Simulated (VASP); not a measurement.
# TiTeS in VASP: single point with r2SCAN

Aim: the single point of TiTeS with r2SCAN.

Program: VASP 6.6.1. These are calculated values, not measurements. Logs are shortened: lines on timing, memory, paths and dates and some standing lists are left out, and cuts for length are marked.

## 1. The cell of the first run

The cell holds a slab with vacuum, 3 atoms: a = 3.556 Å, b = 3.556 Å, c = 31.079 Å, α = 90.00°, β = 90.00°, γ = 120.00°.

## 2. Single point, r2SCAN

Contents of POSCAR:

```
TiTeS
1.0
    3.5560069898      0.0000000000      0.0000000000
   -1.7780034949      3.0795923892      0.0000000000
    0.0000000000      0.0000000000     31.0788248008
Ti S Te
1 1 1
Direct
    0.3333333333      0.6666666667      0.2965205610
    0.6666666667      0.3333333333      0.3378527629
    0.6666666667      0.3333333333      0.2343853944
```

Contents of INCAR.step1:

```
SYSTEM = TiTeS
PREC = Accurate
ENCUT = 520
ISMEAR = 0
SIGMA = 0.01
LREAL = .FALSE.
LASPH = .TRUE.
NELM = 80
LDIPOL = .TRUE.
IDIPOL = 3
DIPOL = 0.5 0.5 0.290
NBANDS = 19
GGA = PE
ALGO = Normal
EDIFF = 1E-4
LWAVE = .TRUE.
LCHARG = .FALSE.
```

Contents of INCAR.step2:

```
SYSTEM = TiTeS
PREC = Accurate
ENCUT = 520
EDIFF = 1E-7
ISMEAR = 0
SIGMA = 0.01
LREAL = .FALSE.
LASPH = .TRUE.
NELM = 80
ALGO = Normal
ISIF = 2
LWAVE = .FALSE.
LCHARG = .FALSE.
LDIPOL = .TRUE.
IDIPOL = 3
DIPOL = 0.5 0.5 0.290
METAGGA = R2SCAN
LMIXTAU = .TRUE.
NBANDS = 19
ISTART = 1
```

Contents of KPOINTS:

```
Automatic mesh
0
G
  12 12 1
  0 0 0
```

Potentials or basis: VASP PAW PBE potentials, release 64 (Ti_sv, S, Te).

The run is started by

```
$ cat potpaw_PBE.64/Ti_sv/POTCAR potpaw_PBE.64/S/POTCAR potpaw_PBE.64/Te/POTCAR > POTCAR
$ cp INCAR.step1 INCAR
$ mpirun -np 1 vasp_std > vasp.out
$ cp INCAR.step2 INCAR
$ mpirun -np 1 vasp_std > vasp.out
```

OUTCAR:

```text
SYSTEM = TiTeS
   PREC = Accurate
   ENCUT = 520
   EDIFF = 1E-7
   ISMEAR = 0
   LREAL = .FALSE.
   LASPH = .TRUE.
   NELM = 80
   ISIF = 2
   METAGGA = R2SCAN
   ISTART = 1

 ion  position               nearest neighbor table
   1  0.333  0.667  0.297-   2 2.42   2 2.42   2 2.42   3 2.82   3 2.82   3 2.82
   2  0.667  0.333  0.338-   1 2.42   1 2.42   1 2.42   3 3.22
   3  0.667  0.333  0.234-   1 2.82   1 2.82   1 2.82   2 3.22

  LATTYP: Found a hexagonal cell.
 ALAT       =     3.5560069898
 C/A-ratio  =     8.7398098176

  Lattice vectors:

 A1 = (   3.5560069898,   0.0000000000,   0.0000000000)
 A2 = (  -1.7780034949,   3.0795923892,   0.0000000000)
 A3 = (   0.0000000000,   0.0000000000,  31.0788248008)

Analysis of symmetry for initial positions (statically):
=====================================================================
 Subroutine PRICEL returns:
 Original cell was already a primitive cell.

 Routine SETGRP: Setting up the symmetry group for a
 hexagonal supercell.

 Subroutine GETGRP returns: Found  6 space group operations
 (whereof  6 operations were pure point group operations)
 out of a pool of 24 trial point group operations.

The static configuration has the point symmetry C_3v.

Analysis of symmetry for dynamics (positions and initial velocities):
=====================================================================
 Subroutine PRICEL returns:
 Original cell was already a primitive cell.

 Routine SETGRP: Setting up the symmetry group for a
 hexagonal supercell.

 Subroutine GETGRP returns: Found  6 space group operations
 (whereof  6 operations were pure point group operations)
 out of a pool of 24 trial point group operations.

The dynamic configuration has the point symmetry C_3v.

 Subroutine INISYM returns: Found  6 space group operations
 (whereof  6 operations are pure point group operations),
 and found     1 'primitive' translations

----------------------------------------------------------------------------------------

                                     Primitive cell

  volume of cell :     340.3458

  direct lattice vectors                    reciprocal lattice vectors
     3.556006990  0.000000000  0.000000000     0.281214295  0.162359149  0.000000000
    -1.778003495  3.079592389  0.000000000     0.000000000  0.324718298  0.000000000
     0.000000000  0.000000000 31.078824801     0.000000000  0.000000000  0.032176249

  length of vectors
     3.556006990  3.556006990 31.078824801     0.324718298  0.324718298  0.032176249

  position of ions in fractional coordinates (direct lattice)
     0.333333333  0.666666667  0.296520561
     0.666666667  0.333333333  0.337852763
     0.666666667  0.333333333  0.234385394

  ion indices of the primitive-cell ions
   primitive index   ion index
                 1           1
                 2           2
                 3           3

----------------------------------------------------------------------------------------

 KPOINTS: Automatic mesh

Automatic generation of k-mesh.
 Grid dimensions read from file:
 generate k-points for:   12   12    1

 Generating k-lattice:

  Cartesian coordinates                     Fractional coordinates (reciprocal lattice)
     0.023434525  0.013529929  0.000000000     0.083333333  0.000000000  0.000000000
     0.000000000  0.027059858  0.000000000     0.000000000  0.083333333  0.000000000
     0.000000000  0.000000000  0.032176249     0.000000000  0.000000000  1.000000000

  Length of vectors
     0.027059858  0.027059858  0.032176249

  Shift w.r.t. Gamma in fractional coordinates (k-lattice)
     0.000000000  0.000000000  0.000000000

 Subroutine IBZKPT returns following result:
 ===========================================

 Found     19 irreducible k-points:

 Following reciprocal coordinates:
            Coordinates               Weight
  0.000000  0.000000  0.000000      1.000000
  0.083333  0.000000  0.000000      6.000000
  0.166667 -0.000000  0.000000      6.000000
  0.250000  0.000000  0.000000      6.000000
  0.333333  0.000000  0.000000      6.000000
  0.416667  0.000000  0.000000      6.000000
[... 11 lines left out ...]
  0.333333  0.250000  0.000000     12.000000
  0.333333  0.333333  0.000000      2.000000
   k-points           NKPTS =     19   k-points in BZ     NKDIM =     19   number of bands    NBANDS=     19
   number of dos      NEDOS =    301   number of ions     NIONS =      3
   total plane-waves  NPLWV = 188160
   dimension x,y,z NGX =    28 NGY =   28 NGZ =  240
   dimension x,y,z NGXF=    56 NGYF=   56 NGZF=  480
   ions per type =               1   1   1
   NGX,Y,Z   is equivalent  to a cutoff of  13.09, 13.09, 12.84 a.u.
   NGXF,Y,Z  is equivalent  to a cutoff of  26.18, 26.18, 25.68 a.u.
 SYSTEM =  TiTeS
   PREC   = accura    normal or accurate (medium, high low for compatibility)
   ISTART =      1    job   : 0-new  1-cont  2-samecut
   ICHARG =      0    charge: 1-file 2-atom 10-const
   ISPIN  =      1    spin polarized calculation?
   LNONCOLLINEAR =      F non collinear calculations
   LSORBIT =      F    spin-orbit coupling
   LASPH  =      T    aspherical Exc in radial PAW
   ENCUT  =  520.0 eV  38.22 Ry    6.18 a.u.   6.61  6.61 57.79*2*pi/ulx,y,z
   NELM   =     80;   NELMIN=  2; NELMDL=  0     # of ELM steps
   EDIFF  = 0.1E-06   stopping-criterion for ELM
   LREAL  =      F    real-space projection
   EDIFFG = 0.1E-05   stopping-criterion for IOM
   NSW    =      0    number of steps for IOM
   IBRION =     -1    ionic relax: 0-MD 1-quasi-New 2-CG
   NFREE  =      0    steps in history (QN), initial steepest desc. (CG)
   ISIF   =      2    stress and relaxation
   ISYM   =      2    0-nonsym 1-usesym 2-fastsym
   POTIM  = 0.5000    time-step for ionic-motion
   TEBEG  =    0.0;   TEEND  =   0.0 temperature during run
   PSTRESS=    0.0 pullay stress
   NELECT =      24.0000    total number of electrons
   NUPDOWN=      -1.0000    fix difference up-down
   EMIN   =  10.00;   EMAX   =-10.00  energy-range for DOS
   EFERMI =   0.00;   METHOD = LEGACY
   ISMEAR =     0;   SIGMA  =   0.01  broadening in eV -4-tet -1-fermi 0-gaus
   EFERMI_NEDOS =   21; number of points for ismear=-14 and -15
   IALGO  =     38    algorithm
   IMIX   =      4    mixing-type and parameters
     AMIX     =   0.40;   BMIX     =  1.00
     AMIX_MAG =   1.60;   BMIX_MAG =  1.00
  volume/ion in A,a.u.               =     113.45       765.59
  Fermi-wavevector in a.u.,A,eV,Ry     =   0.676350  1.278117  6.223984  0.457450
  Thomas-Fermi vector in A             =   1.753637
   LORBIT       =      0    0 simple, 1 ext, 2 COOP (PROOUT), +10 PAW based schemes
   METAGGA = R2SCAN    functional components
   LHFCALC =     F    Hartree Fock is set to
   AEXX    =    0.0000 exact exchange contribution
   IVDW    =     0    specifies the selected vdW correction
   LEPSILON=     F    determine dielectric tensor
   LRPA    =     F    only Hartree local field effects (RPA)
 non-spin polarized calculation
 Gauss-broadening in eV      SIGMA  =   0.01
  energy-cutoff  :      520.00
  volume of cell :      340.35
 maximum number of plane-waves:      9295
 NGX is ok and might be reduce to    28
   NGX = 13   NGY = 13   NGZ =115

 number of electron      24.0000000 magnetization

 dipolmoment           0.000000      0.000000      0.016718 electrons x Angstroem

 Free energy of the ion-electron system (eV)
  ---------------------------------------------------
  ext. energy  EPLUGINS =         0.00000000
  ---------------------------------------------------
  free energy    TOTEN  =       -49.49876110 eV

  energy without entropy =      -49.49876110  energy(sigma->0) =      -49.49876110

 E-fermi :  -3.1450     XC(G=0):  -2.3549

 val. band max:       -3.2416893180   @ k =   0.0000   0.0000   0.0000
 cond. band min:      -2.8056941019   @ k =   0.4167   0.0000   0.0000
 fundamental gap:      0.4359952161
 Fermi energy:        -3.1450417859

 k-point     1 :       0.0000    0.0000    0.0000
  band No.  band energies     occupation
      1     -62.8620      2.00000
      2     -38.1012      2.00000
      3     -38.1012      2.00000
      4     -37.9611      2.00000
      5     -17.1084      2.00000
      6     -15.2595      2.00000
[... 11 lines left out ...]
     18       1.8241      0.00000
     19       2.3625      0.00000

 k-point     2 :       0.0833    0.0000    0.0000
  band No.  band energies     occupation
      1     -62.8615      2.00000
      2     -38.1071      2.00000
      3     -38.1025      2.00000
      4     -37.9599      2.00000
      5     -17.0520      2.00000
      6     -15.1839      2.00000
[... 11 lines left out ...]
     18       1.9965      0.00000
     19       2.5118      0.00000

 k-point     3 :       0.1667   -0.0000    0.0000
  band No.  band energies     occupation
      1     -62.8602      2.00000
      2     -38.1230      2.00000
      3     -38.1062      2.00000
      4     -37.9565      2.00000
      5     -16.8952      2.00000
      6     -14.9608      2.00000
[... 11 lines left out ...]
     18       2.3644      0.00000
     19       2.8668      0.00000

 k-point     4 :       0.2500    0.0000    0.0000
  band No.  band energies     occupation
      1     -62.8584      2.00000
      2     -38.1447      2.00000
      3     -38.1112      2.00000
      4     -37.9520      2.00000
      5     -16.6742      2.00000
      6     -14.6064      2.00000
[... 297 lines left out ...]
     18       2.8016      0.00000
     19       4.1214      0.00000

 k-point    18 :       0.3333    0.2500    0.0000
  band No.  band energies     occupation
      1     -62.8542      2.00000
      2     -38.1742      2.00000
      3     -38.1444      2.00000
      4     -37.9413      2.00000
      5     -16.1262      2.00000
      6     -13.3851      2.00000
[... 11 lines left out ...]
     18       2.4949      0.00000
     19       3.6227      0.00000

 k-point    19 :       0.3333    0.3333    0.0000
  band No.  band energies     occupation
      1     -62.8540      2.00000
      2     -38.1699      2.00000
      3     -38.1523      2.00000
      4     -37.9406      2.00000
      5     -16.0953      2.00000
      6     -13.2953      2.00000
[... 11 lines left out ...]
     18       2.7133      0.00000
     19       2.9746      0.00000

------------------------ aborting loop because EDIFF is reached ----------------------------------------

 vacuum level on the upper side and lower side of the slab       (xc-potential included)         0.129        -0.143

  FORCE on cell =-STRESS in cart. coord.  units (eV):
  Direction    XX          YY          ZZ          XY          YZ          ZX
  --------------------------------------------------------------------------------------
  -------------------------------------------------------------------------------------
  Total        0.0522106      0.0522106      0.0658403      0.0000000     -0.0000000     -0.0000000
  in kB        0.2457812      0.2457812      0.3099432      0.0000000     -0.0000000     -0.0000000
  external PRESSURE =       0.2671685 kB  Pullay stress =       0.0000000 kB

 VOLUME and BASIS-vectors are now :
 -----------------------------------------------------------------------------
  energy-cutoff  :      520.00
  volume of cell :      340.35
      direct lattice vectors                 reciprocal lattice vectors
     3.556006990  0.000000000  0.000000000     0.281214295  0.162359149  0.000000000
    -1.778003495  3.079592389  0.000000000     0.000000000  0.324718298  0.000000000
     0.000000000  0.000000000 31.078824801     0.000000000  0.000000000  0.032176249

 POSITION                                       TOTAL-FORCE (eV/Angst)
 -----------------------------------------------------------------------------------
     -0.00000      2.05306      9.21551        -0.000000      0.000000     -0.015393
      1.77800      1.02653     10.50007         0.000000     -0.000000      0.036325
      1.77800      1.02653      7.28442         0.000000      0.000000     -0.020932
 -----------------------------------------------------------------------------------
    total drift:                                0.000001     -0.000001      0.000263

  FREE ENERGIE OF THE ION-ELECTRON SYSTEM (eV)
  ---------------------------------------------------
  free  energy   TOTEN  =       -49.4987611006 eV

  energy  without entropy=      -49.4987611006  energy(sigma->0) =      -49.49876110

 vacuum level on the upper side and lower side of the slab         2.495         2.218
```

Wall time 16 min (1 thread of Intel Xeon Platinum 8488C (Sapphire Rapids), shared host); peak memory 0.57 GiB.

Results:

- Free energy: -49.4988 eV
- Largest force: 0.036 eV/Å
- Band gap on the k mesh: 0.44 eV, indirect (least direct gap 0.94 eV)

Forces on the atoms (eV/Å):
```
Ti   0.000  0.000 -0.015
S    0.000  0.000  0.036
Te   0.000  0.000 -0.021
```

Caveat: the PAW data sets were made with another functional, which shifts forces and pressure a little; spin-orbit coupling is left out, which moves the levels of the heavy elements.
